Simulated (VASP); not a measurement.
# Yb (P6_3/mmc) in VASP: a series of runs

Aim: see how the results for Yb move with the level of theory and the settings. Levels: PBEsol, PBE. Tasks: single point.

Program: VASP 6.6.1. These are calculated values, not measurements. Logs are shortened: lines on timing, memory, paths and dates and some standing lists are left out, and cuts for length are marked.

### 1 The cell of the first run

The structure is hexagonal, space group P6_3/mmc (No. 194). The conventional cell has a = 3.801 Å, b = 3.801 Å, c = 6.256 Å, α = 90.00°, β = 90.00°, γ = 120.00°. Within 5.0 Å of Yb (site symmetry -6m2) lie 12 Yb at 3.80 to 3.82 Å.

This isn't the form of Yb at room conditions, which is fcc.

### 2 Single point, PBEsol, collinear spin, ferromagnetic start (39.13 Å³/atom)

INCAR

```
SYSTEM = Yb
ALGO = Normal
EDIFF = 1E-6
ENCUT = 520
GGA = PS
ISIF = 2
ISMEAR = -1
ISPIN = 2
LASPH = .True.
LCHARG = .False.
LMAXMIX = 6
LORBIT = 11
LREAL = .False.
LWAVE = .False.
MAGMOM = 1 1
NBANDS = 35
NELM = 150
PREC = Accurate
SIGMA = 0.05
```

KPOINTS

```
k-points
0
Gamma
  8 8 4
  0 0 0
```

POSCAR

```
Yb
1.0
    3.8006961432      0.0000000000      0.0000000000
   -1.9003480716      3.2914994120      0.0000000000
    0.0000000000      0.0000000000      6.2555389316
Yb
2
Direct
    0.6666666667      0.3333333333      0.7500000000
    0.3333333333      0.6666666667      0.2500000000
```

Potentials or basis: VASP PAW PBE potentials, release 64 (Yb).

On the command line:

```sh
$ cat potpaw_PBE.64/Yb/POTCAR > POTCAR
$ mpirun -np 1 vasp_std > vasp.out
```

OUTCAR:

```text
SYSTEM = Yb
   EDIFF = 1E-6
   ENCUT = 520
   GGA = PS
   ISIF = 2
   ISMEAR = -1
   ISPIN = 2
   LASPH = .True.
   LORBIT = 11
   LREAL = .False.
   NELM = 150
   PREC = Accurate

 ion  position               nearest neighbor table
   1  0.667  0.333  0.750-
   2  0.333  0.667  0.250-

  LATTYP: Found a hexagonal cell.
 ALAT       =     3.8006961432
 C/A-ratio  =     1.6458929354

  Lattice vectors:

 A1 = (   3.8006961432,   0.0000000000,   0.0000000000)
 A2 = (  -1.9003480716,   3.2914994120,   0.0000000000)
 A3 = (   0.0000000000,   0.0000000000,   6.2555389316)

Analysis of symmetry for initial positions (statically):
=====================================================================
 Subroutine PRICEL returns:
 Original cell was already a primitive cell.

 Routine SETGRP: Setting up the symmetry group for a
 hexagonal supercell.

 Subroutine GETGRP returns: Found 24 space group operations
 (whereof 12 operations were pure point group operations)
 out of a pool of 24 trial point group operations.

The static configuration has the point symmetry D_3d.
 The point group associated with its full space group is D_6h.

Analysis of symmetry for dynamics (positions and initial velocities):
=====================================================================
 Subroutine PRICEL returns:
 Original cell was already a primitive cell.

 Routine SETGRP: Setting up the symmetry group for a
 hexagonal supercell.

 Subroutine GETGRP returns: Found 24 space group operations
 (whereof 12 operations were pure point group operations)
 out of a pool of 24 trial point group operations.

The dynamic configuration has the point symmetry D_3d.
 The point group associated with its full space group is D_6h.

Analysis of structural, dynamic, and magnetic symmetry:
=====================================================================
 Subroutine PRICEL returns:
 Original cell was already a primitive cell.

 Routine SETGRP: Setting up the symmetry group for a
 hexagonal supercell.

 Subroutine GETGRP returns: Found 24 space group operations
 (whereof 12 operations were pure point group operations)
 out of a pool of 24 trial point group operations.

The overall configuration has the point symmetry D_3d.
 The point group associated with its full space group is D_6h.

 Subroutine INISYM returns: Found 24 space group operations
 (whereof 12 operations are pure point group operations),
 and found     1 'primitive' translations

----------------------------------------------------------------------------------------

                                     Primitive cell

  volume of cell :      78.2567

  direct lattice vectors                    reciprocal lattice vectors
     3.800696143  0.000000000  0.000000000     0.263109694  0.151906453  0.000000000
    -1.900348072  3.291499412  0.000000000     0.000000000  0.303812906  0.000000000
     0.000000000  0.000000000  6.255538932     0.000000000  0.000000000  0.159858329

  length of vectors
     3.800696143  3.800696143  6.255538932     0.303812906  0.303812906  0.159858329

  position of ions in fractional coordinates (direct lattice)
     0.666666667  0.333333333  0.750000000
     0.333333333  0.666666667  0.250000000

  ion indices of the primitive-cell ions
   primitive index   ion index
                 1           1
                 2           2

----------------------------------------------------------------------------------------

 KPOINTS: k-points

Automatic generation of k-mesh.
 Grid dimensions read from file:
 generate k-points for:    8    8    4

 Generating k-lattice:

  Cartesian coordinates                     Fractional coordinates (reciprocal lattice)
     0.032888712  0.018988307  0.000000000     0.125000000  0.000000000  0.000000000
     0.000000000  0.037976613  0.000000000     0.000000000  0.125000000  0.000000000
     0.000000000  0.000000000  0.039964582     0.000000000  0.000000000  0.250000000

  Length of vectors
     0.037976613  0.037976613  0.039964582

  Shift w.r.t. Gamma in fractional coordinates (k-lattice)
     0.000000000  0.000000000  0.000000000

 Subroutine IBZKPT returns following result:
 ===========================================

 Found     30 irreducible k-points:

 Following reciprocal coordinates:
            Coordinates               Weight
  0.000000  0.000000  0.000000      1.000000
  0.125000  0.000000  0.000000      6.000000
  0.250000  0.000000  0.000000      6.000000
  0.375000  0.000000  0.000000      6.000000
  0.500000  0.000000  0.000000      3.000000
  0.125000  0.125000  0.000000      6.000000
[... 16 lines left out ...]
  0.250000  0.000000  0.500000      6.000000
  0.375000  0.000000  0.500000      6.000000
 [... further k-points ...]
   k-points           NKPTS =     30   k-points in BZ     NKDIM =     30   number of bands    NBANDS=     35
   number of dos      NEDOS =    301   number of ions     NIONS =      2
   total plane-waves  NPLWV =  37632
   dimension x,y,z NGX =    28 NGY =   28 NGZ =   48
   dimension x,y,z NGXF=    56 NGYF=   56 NGZF=   96
   ions per type =               2
   NGX,Y,Z   is equivalent  to a cutoff of  12.25, 12.25, 12.76 a.u.
   NGXF,Y,Z  is equivalent  to a cutoff of  24.49, 24.49, 25.51 a.u.
 SYSTEM =  Yb
   PREC   = accura    normal or accurate (medium, high low for compatibility)
   ISTART =      0    job   : 0-new  1-cont  2-samecut
   ICHARG =      2    charge: 1-file 2-atom 10-const
   ISPIN  =      2    spin polarized calculation?
   LNONCOLLINEAR =      F non collinear calculations
   LSORBIT =      F    spin-orbit coupling
   LASPH  =      T    aspherical Exc in radial PAW
   ENCUT  =  520.0 eV  38.22 Ry    6.18 a.u.   7.07  7.07 11.63*2*pi/ulx,y,z
   NELM   =    150;   NELMIN=  2; NELMDL= -5     # of ELM steps
   EDIFF  = 0.1E-05   stopping-criterion for ELM
   LREAL  =      F    real-space projection
   EDIFFG = 0.1E-04   stopping-criterion for IOM
   NSW    =      0    number of steps for IOM
   IBRION =     -1    ionic relax: 0-MD 1-quasi-New 2-CG
   NFREE  =      0    steps in history (QN), initial steepest desc. (CG)
   ISIF   =      2    stress and relaxation
   ISYM   =      2    0-nonsym 1-usesym 2-fastsym
   POTIM  = 0.5000    time-step for ionic-motion
   TEBEG  =    0.0;   TEEND  =   0.0 temperature during run
   PSTRESS=    0.0 pullay stress
   NELECT =      48.0000    total number of electrons
   NUPDOWN=      -1.0000    fix difference up-down
   EMIN   =  10.00;   EMAX   =-10.00  energy-range for DOS
   EFERMI =   0.00;   METHOD = LEGACY
   ISMEAR =    -1;   SIGMA  =   0.05  broadening in eV -4-tet -1-fermi 0-gaus
   EFERMI_NEDOS =   21; number of points for ismear=-14 and -15
   IALGO  =     38    algorithm
   IMIX   =      4    mixing-type and parameters
     AMIX     =   0.40;   BMIX     =  1.00
     AMIX_MAG =   1.60;   BMIX_MAG =  1.00
  volume/ion in A,a.u.               =      39.13       264.05
  Fermi-wavevector in a.u.,A,eV,Ry     =   1.390960  2.628534 26.324146  1.934770
  Thomas-Fermi vector in A             =   2.514845
   LORBIT       =     11    0 simple, 1 ext, 2 COOP (PROOUT), +10 PAW based schemes
   GGA     = PS    functional components
   LHFCALC =     F    Hartree Fock is set to
   AEXX    =    0.0000 exact exchange contribution
   IVDW    =     0    specifies the selected vdW correction
   LEPSILON=     F    determine dielectric tensor
   LRPA    =     F    only Hartree local field effects (RPA)
 spin polarized calculation
  energy-cutoff  :      520.00
  volume of cell :       78.26
 maximum number of plane-waves:      2132
   NGX = 15   NGY = 15   NGZ = 23

 number of electron      47.9999993 magnetization       0.0039870

 number of electron      47.9999993 magnetization      -0.0005133

 Free energy of the ion-electron system (eV)
  ---------------------------------------------------
  ext. energy  EPLUGINS =         0.00000000
  ---------------------------------------------------
  free energy    TOTEN  =        -7.69758141 eV

  energy without entropy =       -7.66233838  energy(sigma->0) =       -7.67995990

 E-fermi :   1.1920     XC(G=0):  -9.1923

 val. band max:        1.1810357582   @ k =   0.5000   0.0000   0.0000
 cond. band min:       1.1988327423   @ k =   0.2500   0.1250   0.0000
 fundamental gap:      0.0177969841
 Fermi energy:         1.1919676934

 spin component 1

 k-point     1 :       0.0000    0.0000    0.0000
  band No.  band energies     occupation
      1     -50.6033      1.00000
      2     -50.5928      1.00000
      3     -23.0763      1.00000
      4     -22.8612      1.00000
      5     -22.8612      1.00000
      6     -22.8275      1.00000
[... 27 lines left out ...]
     34       6.8157      0.00000
     35       7.7269      0.00000

 k-point     2 :       0.1250    0.0000    0.0000
  band No.  band energies     occupation
      1     -50.6018      1.00000
      2     -50.5920      1.00000
      3     -23.0640      1.00000
      4     -22.8904      1.00000
      5     -22.8703      1.00000
      6     -22.8576      1.00000
[... 27 lines left out ...]
     34       7.2171      0.00000
     35       7.7165      0.00000

 k-point     3 :       0.2500    0.0000    0.0000
  band No.  band energies     occupation
      1     -50.5982      1.00000
      2     -50.5903      1.00000
      3     -23.0311      1.00000
      4     -22.9611      1.00000
      5     -22.9283      1.00000
      6     -22.8914      1.00000
[... 27 lines left out ...]
     34       7.3031      0.00000
     35       7.9705      0.00000
[... 723 lines left out ...]
 k-point    23 :       0.2500    0.0000    0.5000
  band No.  band energies     occupation
      1     -50.5942      1.00000
      2     -50.5942      1.00000
      3     -22.9907      1.00000
      4     -22.9907      1.00000
      5     -22.8934      1.00000
      6     -22.8934      1.00000
[... 27 lines left out ...]
     34       6.3438      0.00000
     35       9.4128      0.00000

 k-point    24 :       0.3750    0.0000    0.5000
  band No.  band energies     occupation
      1     -50.5916      1.00000
      2     -50.5916      1.00000
      3     -23.0468      1.00000
      4     -23.0468      1.00000
      5     -22.8965      1.00000
      6     -22.8965      1.00000
[... 27 lines left out ...]
     34       6.9250      0.00000
     35       8.6143      0.00000

 [... further k-points ...]

 spin component 2

 k-point     1 :       0.0000    0.0000    0.0000
  band No.  band energies     occupation
      1     -50.6043      1.00000
      2     -50.5938      1.00000
      3     -23.0768      1.00000
      4     -22.8612      1.00000
      5     -22.8612      1.00000
      6     -22.8281      1.00000
[... 27 lines left out ...]
     34       6.8172      0.00000
     35       7.7281      0.00000

 k-point     2 :       0.1250    0.0000    0.0000
  band No.  band energies     occupation
      1     -50.6029      1.00000
      2     -50.5931      1.00000
      3     -23.0645      1.00000
      4     -22.8904      1.00000
      5     -22.8703      1.00000
      6     -22.8576      1.00000
[... 27 lines left out ...]
     34       7.2187      0.00000
     35       7.7177      0.00000

 k-point     3 :       0.2500    0.0000    0.0000
  band No.  band energies     occupation
      1     -50.5992      1.00000
      2     -50.5914      1.00000
      3     -23.0316      1.00000
      4     -22.9611      1.00000
      5     -22.9283      1.00000
      6     -22.8914      1.00000
[... 27 lines left out ...]
     34       7.3045      0.00000
     35       7.9724      0.00000
[... 723 lines left out ...]
 k-point    23 :       0.2500    0.0000    0.5000
  band No.  band energies     occupation
      1     -50.5953      1.00000
      2     -50.5953      1.00000
      3     -22.9909      1.00000
      4     -22.9909      1.00000
      5     -22.8937      1.00000
      6     -22.8937      1.00000
[... 27 lines left out ...]
     34       6.3452      0.00000
     35       9.4151      0.00000

 k-point    24 :       0.3750    0.0000    0.5000
  band No.  band energies     occupation
      1     -50.5926      1.00000
      2     -50.5926      1.00000
      3     -23.0468      1.00000
      4     -23.0468      1.00000
      5     -22.8970      1.00000
      6     -22.8970      1.00000
[... 27 lines left out ...]
     34       6.9261      0.00000
     35       8.6157      0.00000

 [... further k-points ...]

------------------------ aborting loop because EDIFF is reached ----------------------------------------

  FORCE on cell =-STRESS in cart. coord.  units (eV):
  Direction    XX          YY          ZZ          XY          YZ          ZX
  --------------------------------------------------------------------------------------
  -------------------------------------------------------------------------------------
  Total       -1.2493646     -1.2493646     -1.2125116      0.0000000     -0.0000000      0.0000000
  in kB      -25.5786797    -25.5786797    -24.8241751      0.0000000     -0.0000000      0.0000000
  external PRESSURE =     -25.3271782 kB  Pullay stress =       0.0000000 kB

 VOLUME and BASIS-vectors are now :
 -----------------------------------------------------------------------------
  energy-cutoff  :      520.00
  volume of cell :       78.26
      direct lattice vectors                 reciprocal lattice vectors
     3.800696143  0.000000000  0.000000000     0.263109694  0.151906453  0.000000000
    -1.900348072  3.291499412  0.000000000     0.000000000  0.303812906  0.000000000
     0.000000000  0.000000000  6.255538932     0.000000000  0.000000000  0.159858329

 POSITION                                       TOTAL-FORCE (eV/Angst)
 -----------------------------------------------------------------------------------
      1.90035      1.09717      4.69165         0.000000     -0.000000      0.000000
     -0.00000      2.19433      1.56388        -0.000000      0.000000      0.000000
 -----------------------------------------------------------------------------------
    total drift:                               -0.000000      0.000000      0.000000

  FREE ENERGIE OF THE ION-ELECTRON SYSTEM (eV)
  ---------------------------------------------------
  free  energy   TOTEN  =        -7.6975814072 eV

  energy  without entropy=       -7.6623383845  energy(sigma->0) =       -7.67995990

 total charge

# of ion       s       p       d       f       tot
--------------------------------------------------
    1        2.219   5.977   0.233  13.630  22.058
    2        2.219   5.977   0.233  13.630  22.058
--------------------------------------------------
tot          4.438  11.953   0.466  27.259  44.117

 magnetization (x)

# of ion       s       p       d       f       tot
--------------------------------------------------
    1       -0.000   0.000   0.001  -0.002  -0.001
    2       -0.000   0.000   0.001  -0.002  -0.001
--------------------------------------------------
tot         -0.000   0.001   0.001  -0.004  -0.002
```

Run time: 20 min. Hardware: 1 thread of Intel Xeon Platinum 8259CL at 2.50GHz (Skylake/Cascade Lake), shared host; peak memory 0.3 GiB.

Results:

```
Free energy                                           : -7.6976 eV
Pressure                                              : -2.5 GPa
Band gap on the k mesh                                : zero (filled and empty bands overlap)
Net moment                                            : 0.00 μB per cell
Valence electrons inside the program's atomic spheres : Yb 22.06
```

Caveat: the PAW data sets were made with another functional, which shifts forces and pressure a little; spin-orbit coupling is left out, which moves the levels of the heavy elements.

(Part 1 of 2 ends here.)

The gap in the log of VASP goes by the Fermi energy; the results here count the filled bands.